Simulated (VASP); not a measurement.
A run of VASP 6.6.1:

The input INCAR:

```
PREC     = Accurate       # precision mode
ENCUT    = 410            # plane-wave cutoff, eV
EDIFF    = 1E-6           # SCF threshold, eV
ISMEAR   = 0              # smearing method
SIGMA    = 0.1            # smearing width, eV
LREAL    = F              # projectors in reciprocal space
LASPH    = T              # aspherical terms in the spheres
NELM     = 120            # most SCF steps
ALGO     = Normal         # electronic algorithm
ISIF     = 2              # what is computed and relaxed
LWAVE    = F              # write WAVECAR
LCHARG   = F              # write CHGCAR
LDIPOL   = T            
IDIPOL   = 3            
DIPOL    = 0.5 0.5 0.500
GGA      = PE             # functional
NBANDS   = 16             # bands
GGA_COMPAT= F            
NELMDL   = -8
```

File KPOINTS:

```
regular mesh
0
Gamma
  12 12 1
```

The input POSCAR:

```
SiGe
1.0
    3.7440000000      0.0000000000      0.0000000000
   -1.8720000000      3.2423991118      0.0000000000
    0.0000000000      0.0000000000     28.0000000000
Si Ge
1 1
Direct
    0.3333333333      0.6666666667      0.5127500000
    0.6666666667      0.3333333333      0.4872500000
```

Potentials or basis: VASP PAW PBE potentials, release 64 (Si, Ge_d).

Command:

```console
$ cat potpaw_PBE.64/Si/POTCAR potpaw_PBE.64/Ge_d/POTCAR > POTCAR
$ mpirun -np 1 vasp_std > vasp.out
```

Hardware: 1 thread of Intel Xeon 8481C (shared host).

Task: Estimate the wall time of this run.

Result: Wall time 3.7 min on 1 thread of Intel Xeon 8481C, with other jobs on the host, peak memory 0.41 GiB. Counts: scf iterations 26, k points 19.
